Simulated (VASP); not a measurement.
# MgB2 (P6/mmm) in VASP: single point with LDA

Aim: the single point of MgB2 with LDA.

All numbers are computed with VASP 6.6.1; they aren't measurements. Logs are shortened: lines on timing, memory, paths and dates and some standing lists are left out, and cuts for length are marked.

### Step 1. The cell of the first run

It takes space group P6/mmm (No. 191, hexagonal). Conventional cell: a = 3.085 Å, b = 3.085 Å, c = 3.523 Å, α = 90.00°, β = 90.00°, γ = 120.00°. Within 3.3 Å of Mg (site symmetry 6/mmm) lie 12 B at 2.51 Å and 6 Mg at 3.08 Å. Within 2.4 Å of B (site symmetry -6m2) lie 3 B at 1.78 Å.

### Step 2. Single point, LDA

INCAR

```
PREC = Accurate
ENCUT = 600
EDIFF = 1E-6
ISMEAR = -1
SIGMA = 0.01
LREAL = False
LASPH = True
NELM = 120
ALGO = Normal
ISIF = 2
LWAVE = False
LCHARG = True
LELF = True
LVHAR = True
NBANDS = 11
GGA_COMPAT = False
```

KPOINTS

```
Automatic mesh
0
Gamma
  9 9 7
```

POSCAR

```
MgB2
1.0
    3.0850000000      0.0000000000      0.0000000000
   -1.5425000000      2.6716880000      0.0000000000
    0.0000000000      0.0000000000      3.5230000000
Mg B
1 2
Direct
    0.0000000000      0.0000000000      0.0000000000
    0.3333333333      0.6666666667      0.5000000000
    0.6666666667      0.3333333333      0.5000000000
```

Potentials or basis: VASP PAW LDA potentials, release 64 (Mg, B).

On the command line:

```
cat potpaw_LDA.64/Mg/POTCAR potpaw_LDA.64/B/POTCAR > POTCAR
mpirun -np 1 vasp_std > vasp.out
```

OUTCAR:

```text
PREC = Accurate
   ENCUT = 600
   EDIFF = 1E-6
   ISMEAR = -1
   LREAL = False
   LASPH = True
   NELM = 120
   ISIF = 2

 ion  position               nearest neighbor table
   1  0.000  0.000  0.000-   2 2.51   2 2.51   3 2.51   3 2.51   2 2.51   3 2.51   2 2.51   3 2.51
                             3 2.51   3 2.51   2 2.51   2 2.51
   2  0.333  0.667  0.500-   3 1.78   3 1.78   3 1.78   1 2.51   1 2.51   1 2.51   1 2.51   1 2.51
                             1 2.51
   3  0.667  0.333  0.500-   2 1.78   2 1.78   2 1.78   1 2.51   1 2.51   1 2.51   1 2.51   1 2.51
                             1 2.51

  LATTYP: Found a hexagonal cell.
 ALAT       =     3.0850000000
 C/A-ratio  =     1.1419773096

  Lattice vectors:

 A1 = (   3.0850000000,   0.0000000000,   0.0000000000)
 A2 = (  -1.5425000000,   2.6716880000,   0.0000000000)
 A3 = (   0.0000000000,   0.0000000000,   3.5230000000)

Analysis of symmetry for initial positions (statically):
=====================================================================
 Subroutine PRICEL returns:
 Original cell was already a primitive cell.

 Routine SETGRP: Setting up the symmetry group for a
 hexagonal supercell.

 Subroutine GETGRP returns: Found 24 space group operations
 (whereof 24 operations were pure point group operations)
 out of a pool of 24 trial point group operations.

The static configuration has the point symmetry D_6h.

Analysis of symmetry for dynamics (positions and initial velocities):
=====================================================================
 Subroutine PRICEL returns:
 Original cell was already a primitive cell.

 Routine SETGRP: Setting up the symmetry group for a
 hexagonal supercell.

 Subroutine GETGRP returns: Found 24 space group operations
 (whereof 24 operations were pure point group operations)
 out of a pool of 24 trial point group operations.

The dynamic configuration has the point symmetry D_6h.

 Subroutine INISYM returns: Found 24 space group operations
 (whereof 24 operations are pure point group operations),
 and found     1 'primitive' translations

----------------------------------------------------------------------------------------

                                     Primitive cell

  volume of cell :      29.0371

  direct lattice vectors                    reciprocal lattice vectors
     3.085000000  0.000000000  0.000000000     0.324149109  0.187147601  0.000000000
    -1.542500000  2.671688000  0.000000000     0.000000000  0.374295202  0.000000000
     0.000000000  0.000000000  3.523000000     0.000000000  0.000000000  0.283848992

  length of vectors
     3.085000000  3.084999679  3.523000000     0.374295163  0.374295202  0.283848992

  position of ions in fractional coordinates (direct lattice)
     0.000000000  0.000000000  0.000000000
     0.333333333  0.666666667  0.500000000
     0.666666667  0.333333333  0.500000000

  ion indices of the primitive-cell ions
   primitive index   ion index
                 1           1
                 2           2
                 3           3

----------------------------------------------------------------------------------------

 KPOINTS: Automatic mesh

Automatic generation of k-mesh.
 Grid dimensions read from file:
 generate k-points for:    9    9    7

 Generating k-lattice:

  Cartesian coordinates                     Fractional coordinates (reciprocal lattice)
     0.036016568  0.020794178  0.000000000     0.111111111  0.000000000  0.000000000
     0.000000000  0.041588356  0.000000000     0.000000000  0.111111111  0.000000000
     0.000000000  0.000000000  0.040549856     0.000000000  0.000000000  0.142857143

  Length of vectors
     0.041588351  0.041588356  0.040549856

  Shift w.r.t. Gamma in fractional coordinates (k-lattice)
     0.000000000  0.000000000  0.000000000

 Subroutine IBZKPT returns following result:
 ===========================================

 Found     48 irreducible k-points:

 Following reciprocal coordinates:
            Coordinates               Weight
  0.000000  0.000000  0.000000      1.000000
  0.111111 -0.000000  0.000000      6.000000
  0.222222  0.000000  0.000000      6.000000
  0.333333  0.000000  0.000000      6.000000
  0.444444  0.000000  0.000000      6.000000
  0.111111  0.111111  0.000000      6.000000
[... 16 lines left out ...]
  0.333333  0.222222  0.142857     24.000000
  0.333333  0.333333  0.142857      4.000000
 [... further k-points ...]
   k-points           NKPTS =     48   k-points in BZ     NKDIM =     48   number of bands    NBANDS=     11
   number of dos      NEDOS =    301   number of ions     NIONS =      3
   total plane-waves  NPLWV =  21952
   dimension x,y,z NGX =    28 NGY =   28 NGZ =   28
   dimension x,y,z NGXF=    56 NGYF=   56 NGZF=   56
   ions per type =               1   2
   NGX,Y,Z   is equivalent  to a cutoff of  15.09, 15.09, 13.21 a.u.
   NGXF,Y,Z  is equivalent  to a cutoff of  30.18, 30.18, 26.43 a.u.
 SYSTEM =  unknown system
   PREC   = accura    normal or accurate (medium, high low for compatibility)
   ISTART =      0    job   : 0-new  1-cont  2-samecut
   ICHARG =      2    charge: 1-file 2-atom 10-const
   ISPIN  =      1    spin polarized calculation?
   LNONCOLLINEAR =      F non collinear calculations
   LSORBIT =      F    spin-orbit coupling
   LASPH  =      T    aspherical Exc in radial PAW
   ENCUT  =  600.0 eV  44.10 Ry    6.64 a.u.   6.16  6.16  7.04*2*pi/ulx,y,z
   NELM   =    120;   NELMIN=  2; NELMDL= -5     # of ELM steps
   EDIFF  = 0.1E-05   stopping-criterion for ELM
   LREAL  =      F    real-space projection
   EDIFFG = 0.1E-04   stopping-criterion for IOM
   NSW    =      0    number of steps for IOM
   IBRION =     -1    ionic relax: 0-MD 1-quasi-New 2-CG
   NFREE  =      0    steps in history (QN), initial steepest desc. (CG)
   ISIF   =      2    stress and relaxation
   ISYM   =      2    0-nonsym 1-usesym 2-fastsym
   POTIM  = 0.5000    time-step for ionic-motion
   TEBEG  =    0.0;   TEEND  =   0.0 temperature during run
   PSTRESS=    0.0 pullay stress
   NELECT =       8.0000    total number of electrons
   NUPDOWN=      -1.0000    fix difference up-down
   EMIN   =  10.00;   EMAX   =-10.00  energy-range for DOS
   EFERMI =   0.00;   METHOD = LEGACY
   ISMEAR =    -1;   SIGMA  =   0.01  broadening in eV -4-tet -1-fermi 0-gaus
   EFERMI_NEDOS =   21; number of points for ismear=-14 and -15
   IALGO  =     38    algorithm
   IMIX   =      4    mixing-type and parameters
     AMIX     =   0.40;   BMIX     =  1.00
     AMIX_MAG =   1.60;   BMIX_MAG =  1.00
  volume/ion in A,a.u.               =       9.68        65.32
  Fermi-wavevector in a.u.,A,eV,Ry     =   1.065255  2.013040 15.439463  1.134769
  Thomas-Fermi vector in A             =   2.200801
   LORBIT       =      0    0 simple, 1 ext, 2 COOP (PROOUT), +10 PAW based schemes
   GGA     = CA    functional components
   LHFCALC =     F    Hartree Fock is set to
   AEXX    =    0.0000 exact exchange contribution
   IVDW    =     0    specifies the selected vdW correction
   LEPSILON=     F    determine dielectric tensor
   LRPA    =     F    only Hartree local field effects (RPA)
 non-spin polarized calculation
  energy-cutoff  :      600.00
  volume of cell :       29.04
 maximum number of plane-waves:       986
 NGX is ok and might be reduce to    28

 number of electron       8.0000000 magnetization

 Free energy of the ion-electron system (eV)
  ---------------------------------------------------
  ext. energy  EPLUGINS =         0.00000000
  ---------------------------------------------------
  free energy    TOTEN  =       -17.24951988 eV

  energy without entropy =      -17.24904742  energy(sigma->0) =      -17.24928365

 E-fermi :   5.1926     XC(G=0): -11.0927

 val. band max:        5.1914834203   @ k =   0.4444   0.0000   0.0000
 cond. band min:       5.3244404908   @ k =   0.1111  -0.0000   0.2857
 fundamental gap:      0.1329570705
 Fermi energy:         5.1926072225

 k-point     1 :       0.0000    0.0000    0.0000
  band No.  band energies     occupation
      1      -7.0656      2.00000
      2       2.2921      2.00000
      3       5.5845      0.00000
      4       5.5845      0.00000
      5       6.8563      0.00000
      6      11.4911      0.00000
      7      11.4911      0.00000
      8      13.4371      0.00000
      9      15.0386      0.00000
     10      17.7421      0.00000
     11      21.2047      0.00000

 k-point     2 :       0.1111   -0.0000    0.0000
  band No.  band energies     occupation
      1      -6.8523      2.00000
      2       2.5004      2.00000
      3       4.5759      2.00000
      4       5.1138      1.99924
      5       7.0487      0.00000
      6      11.3139      0.00000
      7      12.3885      0.00000
      8      13.8575      0.00000
      9      14.3187      0.00000
     10      18.7617      0.00000
     11      20.3076      0.00000

 k-point     3 :       0.2222    0.0000    0.0000
  band No.  band energies     occupation
      1      -6.2170      2.00000
      2       2.4683      2.00000
      3       3.1163      2.00000
      4       4.2369      2.00000
      5       7.6255      0.00000
      6      10.7174      0.00000
      7      12.5233      0.00000
      8      14.4428      0.00000
      9      14.5041      0.00000
     10      19.2846      0.00000
     11      19.3466      0.00000
[... 267 lines left out ...]
 k-point    23 :       0.3333    0.2222    0.1429
  band No.  band energies     occupation
      1      -3.0441      2.00000
      2      -1.2418      2.00000
      3       0.6727      2.00000
      4       4.8128      2.00000
      5       7.0720      0.00000
      6      11.8448      0.00000
      7      12.2021      0.00000
      8      12.9016      0.00000
      9      14.7684      0.00000
     10      17.5051      0.00000
     11      18.6535      0.00000

 k-point    24 :       0.3333    0.3333    0.1429
  band No.  band energies     occupation
      1      -1.7862      2.00000
      2      -1.7862      2.00000
      3      -0.5103      2.00000
      4       5.9839      0.00000
      5       5.9839      0.00000
      6      11.7167      0.00000
      7      12.7070      0.00000
      8      12.7070      0.00000
      9      15.7022      0.00000
     10      17.6967      0.00000
     11      17.6967      0.00000

 [... further k-points ...]

------------------------ aborting loop because EDIFF is reached ----------------------------------------

  FORCE on cell =-STRESS in cart. coord.  units (eV):
  Direction    XX          YY          ZZ          XY          YZ          ZX
  --------------------------------------------------------------------------------------
  -------------------------------------------------------------------------------------
  Total       -1.6369370     -1.6369365     -1.1346968     -0.0000000     -0.0000000      0.0000000
  in kB      -90.3210522    -90.3210271    -62.6090119     -0.0000000     -0.0000000      0.0000000
  external PRESSURE =     -81.0836971 kB  Pullay stress =       0.0000000 kB

 VOLUME and BASIS-vectors are now :
 -----------------------------------------------------------------------------
  energy-cutoff  :      600.00
  volume of cell :       29.04
      direct lattice vectors                 reciprocal lattice vectors
     3.085000000  0.000000000  0.000000000     0.324149109  0.187147601  0.000000000
    -1.542500000  2.671688000  0.000000000     0.000000000  0.374295202  0.000000000
     0.000000000  0.000000000  3.523000000     0.000000000  0.000000000  0.283848992

 POSITION                                       TOTAL-FORCE (eV/Angst)
 -----------------------------------------------------------------------------------
      0.00000      0.00000      0.00000        -0.000000      0.000000      0.000000
     -0.00000      1.78113      1.76150         0.000000     -0.000000     -0.000000
      1.54250      0.89056      1.76150        -0.000000      0.000000      0.000000
 -----------------------------------------------------------------------------------
    total drift:                                0.000000      0.000000     -0.000000

  FREE ENERGIE OF THE ION-ELECTRON SYSTEM (eV)
  ---------------------------------------------------
  free  energy   TOTEN  =       -17.2495198800 eV

  energy  without entropy=      -17.2490474172  energy(sigma->0) =      -17.24928365
```

It took 9.1 s on 1 thread of Intel Xeon 8481C, shared host; peak memory 0.15 GiB.

What came out:

```yaml
Free_energy: -17.2495 eV
Pressure: -8.1 GPa
Band_gap_on_the_k_mesh: zero (bands 4 and 5 overlap by 3.65 eV)
```

Levels at points of the mesh, in eV from the Fermi level:
```csv
k point,band 1,band 2,band 3,band 4,band 5,band 6,band 7,band 8
"(0.00, 0.00, 0.00)",-12.26,-2.90,0.39,0.39,1.66,6.30,6.30,8.24
```

Caveat: the cell stands under tension.

The gap in the log of VASP goes by the Fermi energy; the results here count the filled bands.